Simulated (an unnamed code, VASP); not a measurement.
Given: the input of a run of VASP 6.6.1 on ZnO.

INCAR

```
  PREC = Accurate
  ENCUT = 1340
  EDIFF = 1E-6
  ISMEAR = 0
  SIGMA = 0.018000000000000002
  LREAL = F
  LASPH = T
  NELM = 120
  ALGO = Normal
  ISIF = 2
  LWAVE = F
  LCHARG = F
  GGA = PE
  NBANDS = 26
  GGA_COMPAT = F
```

KPOINTS

```
regular mesh
0
Gamma
  9 9 5
```

POSCAR

```
ZnO
1.0
    3.2493080000      0.0000000000      0.0000000000
   -1.6246540000      2.8139832727      0.0000000000
    0.0000000000      0.0000000000      5.2057090000
Zn O
2 2
Direct
    0.6666666667      0.3333333333      0.0000000000
    0.3333333333      0.6666666667      0.5000000000
    0.3333333333      0.6666666667      0.8790100000
    0.6666666667      0.3333333333      0.3790100000
```

Potentials or basis: VASP PAW PBE potentials, release 64 (Zn, O_h).

The run is started by

```console
$ cat potpaw_PBE.64/Zn/POTCAR potpaw_PBE.64/O_h/POTCAR > POTCAR
$ mpirun -np 1 vasp_std > vasp.out
```

Question: Set up the same calculation for the unnamed code. Potentials there: unnamed-code PAW.

Answer: As run (the cutoff follows the program's own potentials):

File input.yaml:

```yaml
crystal:
  lattice:
    - [3.249308, 0.0, 0.0]
    - [-1.624654, 2.8139832727, 0.0]
    - [0.0, 0.0, 5.205709]
  atoms:
    - { symbol: Zn, position: [0.6666666667, 0.3333333333, 0.0] }
    - { symbol: Zn, position: [0.3333333333, 0.6666666667, 0.5] }
    - { symbol: O, position: [0.3333333333, 0.6666666667, 0.87901] }
    - { symbol: O, position: [0.6666666667, 0.3333333333, 0.37901] }
hamiltonian:
  xc: pbe
  pseudopotentials: { kind: paw }
kpoints:
  mp_grid: { grid: [9, 9, 5] }
scf:
  occupations: { method: gaussian, width: 0.018 }
output:
  forces: true
  stress: true
  eigenvalues: true
```

Potentials or basis: unnamed-code PAW.

Launch:

```console
$ dft run input.yaml --threads 2 --pin off --max-ram 5632MiB --backend cpu --events-out ev --progress --plain --runs-dir out
```

Both were run:

|  | VASP | unnamed code | unnamed code less VASP |
| --- | --- | --- | --- |
| gap on the k mesh at the Fermi level (eV) | 0.79 | 0.80 | +0.012 |
| least direct gap on the mesh (eV) | 0.79 | 0.80 | +0.012 |
| pressure (GPa) | 5.8 | 4.9 | -0.91 |
| traceless stress, the component that is largest in VASP (GPa) | 1.16 | 1.14 | -0.026 |
| rms of the force components (eV/Å) | 0.042 | 0.040 | -0.0020 |

Atom by atom the forces differ by 0.002 eV/Å (rms over components). The functional is the same, so the differences come from potentials, cutoffs and numerics.

Noted on the unnamed code's run: odd divisions of the mesh miss points on the zone boundary, where band edges often lie, so the gap on the mesh can be too wide.

How long it took:

|  | VASP | unnamed code |
| --- | --- | --- |
| wall time | not given | 4.3 s |
| run on | 1 core | 2 threads |
| processor | Intel Xeon Platinum 8259CL (Skylake/Cascade Lake) | Intel Xeon at 2.5 GHz (Skylake/Cascade Lake) |
| launch command | `mpirun -np 1 vasp_std > vasp.out` | `dft run input.yaml --threads 2 --pin off --max-ram 5632MiB --backend cpu --events-out ev --progress --plain --runs-dir out` |

Each time is that of a single run on a shared host, so it is rough. A time includes anything else that the run computed. The unnamed code was a development build.
